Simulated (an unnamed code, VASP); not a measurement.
## SnO: VASP beside the unnamed code

INCAR

```
  ALGO = Normal
  EDIFF = 1E-6
  ENCUT = 520
  GGA = CA
  ISIF = 2
  ISMEAR = 0
  LASPH = True
  LCHARG = False
  LREAL = False
  LWAVE = False
  NBANDS = 28
  NELM = 80
  PREC = Accurate
  SIGMA = 0.15
```

Contents of KPOINTS:

```
k-points
0
Gamma
  12 12 10
```

The input POSCAR:

```
SnO
1.0
    4.0733109372      0.0000000000      0.0000000000
    0.0000000000      4.0733109372      0.0000000000
    0.0000000000      0.0000000000      4.4590534829
Sn O
2 2
Direct
    0.0000000000      0.5000000000      0.2457459271
    0.5000000000      0.0000000000      0.7542540729
    0.0000000000      0.0000000000      0.0000000000
    0.5000000000      0.5000000000      0.0000000000
```

Input for the unnamed code:

```yaml
crystal:
  lattice:
    - [4.0733109372, 0.0, 0.0]
    - [0.0, 4.0733109372, 0.0]
    - [0.0, 0.0, 4.4590534829]
  atoms:
    - { symbol: Sn, position: [0.0, 0.5, 0.2457459271] }
    - { symbol: Sn, position: [0.5, 0.0, 0.7542540729] }
    - { symbol: O, position: [0.0, 0.0, 0.0] }
    - { symbol: O, position: [0.5, 0.5, 0.0] }
basis:
  ecutwfc: 520.0
kpoints:
  mp_grid: { grid: [12, 12, 10] }
hamiltonian:
  xc: lda
scf:
  occupations: { method: gaussian, width: 0.15 }
output:
  forces: true
  stress: true
  eigenvalues: true
```

Alike in both runs: task single point; functional LDA; k mesh 12 × 12 × 10; occupations gaussian, width 0.15 eV; no spin polarisation.

```csv
,VASP,unnamed code
version,VASP 6.6.1,unnamed code
potentials or method,"VASP PAW LDA potentials, release 64 (Sn_d, O)","scalar-relativistic, plane waves, PAW"
plane-wave cutoff (eV),520,520
valence electrons in the cell,40,40
```

|  | VASP | unnamed code | unnamed code less VASP |
| --- | --- | --- | --- |
| gap on the k mesh at the Fermi level (eV) | 0.66 | 0.68 | +0.021 |
| least direct gap on the mesh (eV) | 1.62 | 1.64 | +0.029 |
| pressure (GPa) | -10.3 | -10.6 | -0.24 |
| traceless stress, the component that is largest in VASP (GPa) | 6.28 | 6.30 | +0.024 |
| rms of the force components (eV/Å) | 0.315 | 0.347 | +0.0325 |

LDA's correlation is that of Perdew and Zunger in VASP and of Perdew and Wang (1992) in the unnamed code. Atom by atom the forces differ by 0.032 eV/Å (rms over components).

Time and hardware:

|  | VASP | unnamed code |
| --- | --- | --- |
| wall time | not given | 8.9 s |
| run on | 1 core | 1 thread |
| processor | Intel Xeon Platinum 8488C (Sapphire Rapids) | Intel Xeon 6975P-C (Granite Rapids) |
| launch command | `mpirun -np 1 vasp_std > vasp.out` | `dft run input.yaml --threads 1 --pin off --max-ram 2048MiB --backend cpu --events-out ev --progress --plain --runs-dir out` |

Each time is that of a single run on a host shared with other jobs, which can slow it. A time includes anything else that the run computed. The unnamed code was a development build. These times show the scale of the cost.
